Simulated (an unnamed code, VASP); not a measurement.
MgSe: VASP beside the unnamed code

```
Mg Se
1.0
     0.00000    2.95500    2.95500
     2.95500    0.00000    2.95500
     2.95500    2.95500    0.00000
Mg Se
1 1
Direct
  0.00000 0.00000 0.00000
  0.25000 0.25000 0.25000
```

Alike in both runs: task single point; functional r2SCAN; k mesh 6 × 6 × 6; occupations gaussian, width 0.1 eV; no spin polarisation.

|  | VASP | unnamed code |
| --- | --- | --- |
| version | VASP 6.6.1 | unnamed code |
| potentials or method | VASP PAW PBE potentials, release 64 (Mg, Se), cutoff 660 eV | scalar-relativistic, plane waves, PAW |
| valence electrons in the cell | 8 | 26 |

```csv
,VASP,unnamed code,unnamed code less VASP
gap on the k mesh at the Fermi level (eV),3.41,3.42,+0.015
least direct gap on the mesh (eV),3.41,3.42,+0.015
pressure (GPa),0.8,1.0,+0.21
```

VASP's potentials were made for PBE, not for r2SCAN. With one functional, cell and mesh, what is left measures potentials, basis and numerics. VASP's potentials hold 8 valence electrons a cell and the unnamed code's 26, so a difference there can come from the potentials and not from the codes.

Time and hardware:

|  | VASP | unnamed code |
| --- | --- | --- |
| wall time | not given | 1.5 s |
| run on | 1 core | 2 threads |
| processor | Intel Xeon 8259CL | Intel Xeon 6975P-C (Granite Rapids) |
| launch command | `mpirun -np 1 vasp_std > vasp.out` | `dft run input.yaml --threads 2 --pin off --max-ram 5120MiB --backend cpu --events-out ev --progress --plain --runs-dir out` |

Each run was timed once on a host shared with other jobs, which can slow it. A run may also have computed things that aren't shown. The unnamed code was a development build. These times show the scale of the cost.
